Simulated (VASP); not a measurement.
# Mg in VASP: single point with PBE

Aim: the single point of Mg with PBE.

All numbers are computed with VASP 6.6.1; they aren't measurements. Logs are shortened: lines on timing, memory, paths and dates and some standing lists are left out, and cuts for length are marked.

**1. The cell of the first run**

The cell holds a sublattice, 2 atoms: a = 4.547 Å, b = 4.547 Å, c = 4.547 Å, α = 60.00°, β = 60.00°, γ = 60.00°.

**2. Single point, PBE**

Input file INCAR:

```
SYSTEM = Mg
PREC = Accurate ; ENCUT = 520
EDIFF = 1E-6 ; ISMEAR = 0
SIGMA = 0.1 ; LREAL = .FALSE.
LASPH = .TRUE. ; NELM = 120
ALGO = Normal ; ISIF = 2
LWAVE = .FALSE. ; LCHARG = .TRUE.
GGA = PE ; LELF = .TRUE.
LVHAR = .TRUE. ; NBANDS = 9
GGA_COMPAT = .FALSE.
```

Input file KPOINTS:

```
regular mesh
0
G
  10 10 10
  0 0 0
```

Input file POSCAR:

```
Mg
1.0
    0.0000000000      3.2150000000      3.2150000000
    3.2150000000      0.0000000000      3.2150000000
    3.2150000000      3.2150000000      0.0000000000
Mg
2
Direct
    0.2500000000      0.2500000000      0.2500000000
    0.7500000000      0.7500000000      0.7500000000
```

Potentials or basis: VASP PAW PBE potentials, release 64 (Mg).

Started as:

```bash
$ cat potpaw_PBE.64/Mg/POTCAR > POTCAR
$ mpirun -np 1 vasp_std > vasp.out
```

OUTCAR:

```text
SYSTEM = Mg
   PREC = Accurate
   ENCUT = 520
   EDIFF = 1E-6
   ISMEAR = 0
   LREAL = .FALSE.
   LASPH = .TRUE.
   NELM = 120
   ISIF = 2
   GGA = PE

 ion  position               nearest neighbor table
   1  0.250  0.250  0.250-   2 3.21   2 3.21   2 3.21   2 3.21   2 3.21   2 3.21
   2  0.750  0.750  0.750-   1 3.21   1 3.21   1 3.21   1 3.21   1 3.21   1 3.21

  LATTYP: Found a face centered cubic cell.
 ALAT       =     6.4300000000

  Lattice vectors:

 A1 = (   0.0000000000,   3.2150000000,   3.2150000000)
 A2 = (   3.2150000000,   0.0000000000,   3.2150000000)
 A3 = (   3.2150000000,   3.2150000000,   0.0000000000)

Analysis of symmetry for initial positions (statically):
=====================================================================
 Subroutine PRICEL returns following result:

  LATTYP: Found a simple cubic cell.
 ALAT       =     3.2150000000

  Lattice vectors:

 A1 = (  -3.2150000000,   0.0000000000,   0.0000000000)
 A2 = (   0.0000000000,   0.0000000000,   3.2150000000)
 A3 = (   0.0000000000,   3.2150000000,   0.0000000000)

   2 primitive cells build up your supercell.

 Routine SETGRP: Setting up the symmetry group for a
 face centered cubic supercell.

 Subroutine GETGRP returns: Found 48 space group operations
 (whereof 48 operations were pure point group operations)
 out of a pool of 48 trial point group operations.

The static configuration has the point symmetry O_h .

Analysis of symmetry for dynamics (positions and initial velocities):
=====================================================================
 Subroutine PRICEL returns following result:

  LATTYP: Found a simple cubic cell.
 ALAT       =     3.2150000000

  Lattice vectors:

 A1 = (  -3.2150000000,   0.0000000000,   0.0000000000)
 A2 = (   0.0000000000,   0.0000000000,   3.2150000000)
 A3 = (   0.0000000000,   3.2150000000,   0.0000000000)

   2 primitive cells build up your supercell.

 Routine SETGRP: Setting up the symmetry group for a
 face centered cubic supercell.

 Subroutine GETGRP returns: Found 48 space group operations
 (whereof 48 operations were pure point group operations)
 out of a pool of 48 trial point group operations.

The dynamic configuration has the point symmetry O_h .

 Subroutine INISYM returns: Found 48 space group operations
 (whereof 48 operations are pure point group operations),
 and found     2 'primitive' translations

----------------------------------------------------------------------------------------
[... 90 lines left out ...]
   NELM   =    120;   NELMIN=  2; NELMDL= -5     # of ELM steps
   EDIFF  = 0.1E-05   stopping-criterion for ELM
   LREAL  =      F    real-space projection
[... 7 lines left out ...]
   TEBEG  =    0.0;   TEEND  =   0.0 temperature during run
   PSTRESS=    0.0 pullay stress
   NELECT =       4.0000    total number of electrons
   NUPDOWN=      -1.0000    fix difference up-down
   EMIN   =  10.00;   EMAX   =-10.00  energy-range for DOS
   EFERMI =   0.00;   METHOD = LEGACY
   ISMEAR =     0;   SIGMA  =   0.10  broadening in eV -4-tet -1-fermi 0-gaus
   EFERMI_NEDOS =   21; number of points for ismear=-14 and -15
   IALGO  =     38    algorithm
   IMIX   =      4    mixing-type and parameters
     AMIX     =   0.40;   BMIX     =  1.00
     AMIX_MAG =   1.60;   BMIX_MAG =  1.00
  volume/ion in A,a.u.               =      33.23       224.25
  Fermi-wavevector in a.u.,A,eV,Ry     =   0.641560  1.212372  5.600145  0.411599
  Thomas-Fermi vector in A             =   1.707940
   LORBIT       =      0    0 simple, 1 ext, 2 COOP (PROOUT), +10 PAW based schemes
   GGA     = PE    functional components
   LHFCALC =     F    Hartree Fock is set to
   AEXX    =    0.0000 exact exchange contribution
   IVDW    =     0    specifies the selected vdW correction
   LEPSILON=     F    determine dielectric tensor
   LRPA    =     F    only Hartree local field effects (RPA)
 non-spin polarized calculation
 Gauss-broadening in eV      SIGMA  =   0.10
  energy-cutoff  :      520.00
  volume of cell :       66.46
 maximum number of plane-waves:      1816
 NGX is ok and might be reduce to    36
   NGX = 17   NGY = 17   NGZ = 17

 number of electron       4.0000000 magnetization

 Free energy of the ion-electron system (eV)
  ---------------------------------------------------
  ext. energy  EPLUGINS =         0.00000000
  ---------------------------------------------------
  free energy    TOTEN  =        -2.12709984 eV

  energy without entropy =       -2.12152210  energy(sigma->0) =       -2.12431097

 E-fermi :   0.8885     XC(G=0):  -7.3703

 val. band max:        0.8599396776   @ k =   0.5000   0.3000   0.0000
 cond. band min:       0.9250392841   @ k =  -0.4000   0.5000   0.1000
 fundamental gap:      0.0650996065
 Fermi energy:         0.8885196280

 k-point     1 :       0.0000    0.0000    0.0000
  band No.  band energies     occupation
      1      -4.5838      2.00000
      2       4.7506      0.00000
      3       4.7506      0.00000
      4       4.7506      0.00000
      5       6.3307      0.00000
      6       6.3307      0.00000
      7       6.3307      0.00000
      8       7.3487      0.00000
      9       8.4010      0.00000
[... 265 lines left out ...]
 k-point    24 :       0.4000    0.3000    0.0000
  band No.  band energies     occupation
      1      -2.7647      2.00000
      2       1.3659      0.00000
      3       1.5029      0.00000
      4       2.4586      0.00000
      5       3.1674      0.00000
      6       4.6465      0.00000
      7       8.9367      0.00000
      8      10.1568      0.00000
      9      11.1351      0.00000

 [... further k-points ...]

------------------------ aborting loop because EDIFF is reached ----------------------------------------

  FORCE on cell =-STRESS in cart. coord.  units (eV):
  Direction    XX          YY          ZZ          XY          YZ          ZX
  --------------------------------------------------------------------------------------
  -------------------------------------------------------------------------------------
  Total       -1.2524730     -1.2524730     -1.2524730      0.0000000      0.0000000     -0.0000000
  in kB      -30.1929837    -30.1929837    -30.1929837      0.0000000      0.0000000     -0.0000000
  external PRESSURE =     -30.1929837 kB  Pullay stress =       0.0000000 kB

 VOLUME and BASIS-vectors are now :
 -----------------------------------------------------------------------------
  energy-cutoff  :      520.00
  volume of cell :       66.46
      direct lattice vectors                 reciprocal lattice vectors
     0.000000000  3.215000000  3.215000000    -0.155520995  0.155520995  0.155520995
     3.215000000  0.000000000  3.215000000     0.155520995 -0.155520995  0.155520995
     3.215000000  3.215000000  0.000000000     0.155520995  0.155520995 -0.155520995

 POSITION                                       TOTAL-FORCE (eV/Angst)
 -----------------------------------------------------------------------------------
      1.60750      1.60750      1.60750         0.000000      0.000000     -0.000000
      4.82250      4.82250      4.82250        -0.000000     -0.000000      0.000000
 -----------------------------------------------------------------------------------
    total drift:                                0.000000     -0.000000      0.000000

  FREE ENERGIE OF THE ION-ELECTRON SYSTEM (eV)
  ---------------------------------------------------
  free  energy   TOTEN  =        -2.1270998383 eV

  energy  without entropy=       -2.1215221010  energy(sigma->0) =       -2.12431097
```

OSZICAR:

```text
N       E                     dE             d eps       ncg     rms          rms(c)
DAV:   1     0.119377718783E+00    0.11938E+00   -0.11936E+03   846   0.301E+02
DAV:   2    -0.211890815238E+01   -0.22383E+01   -0.21930E+01  1143   0.234E+01
DAV:   3    -0.214702856905E+01   -0.28120E-01   -0.27967E-01  1078   0.225E+00
DAV:   4    -0.214712233663E+01   -0.93768E-04   -0.93762E-04  1168   0.144E-01
DAV:   5    -0.214712256519E+01   -0.22855E-06   -0.22846E-06  1059   0.608E-03    0.791E-01
DAV:   6    -0.213716896752E+01    0.99536E-02   -0.23779E-03  1022   0.251E-01    0.510E-01
DAV:   7    -0.212705566619E+01    0.10113E-01   -0.11150E-02   973   0.485E-01    0.383E-02
DAV:   8    -0.212709986926E+01   -0.44203E-04   -0.16595E-04  1066   0.637E-02    0.982E-03
DAV:   9    -0.212709983834E+01    0.30915E-07   -0.50945E-06  1117   0.102E-02
   1 F= -.21270998E+01 E0= -.21243110E+01  d E =-.557774E-02
```

stdout:

```text
POSCAR found type information on POSCAR Mg
 POSCAR found :  1 types and       2 ions
 scaLAPACK will be used
 LDA part: xc-table for (Slater+PW92), standard interpolation
 POSCAR, INCAR and KPOINTS ok, starting setup
 FFT: planning ... GRIDC
 FFT: planning ... GRID_SOFT
 FFT: planning ... GRID
 WAVECAR not read
 entering main loop
```

Wall time 22 s (1 thread of Intel Xeon Platinum 8488C (Sapphire Rapids), shared host); peak memory 0.2 GiB.

Results:

- Free energy: -2.1271 eV
- Pressure: -3.0 GPa
- Band gap on the k mesh: zero (bands 2 and 3 overlap by 4.82 eV)

Levels at points of the mesh, in eV from the Fermi level:
| k point | band 1 | band 2 | band 3 | band 4 | band 5 | band 6 |
| --- | --- | --- | --- | --- | --- | --- |
| (0.00, 0.00, 0.00) | -5.47 | 3.86 | 3.86 | 3.86 | 5.44 | 5.44 |
| (0.50, 0.00, 0.00) | -2.79 | -2.79 | 3.68 | 3.68 | 3.68 | 3.68 |
| (0.50, 0.50, 0.00) | -2.25 | -1.52 | 1.21 | 1.21 | 1.37 | 2.82 |
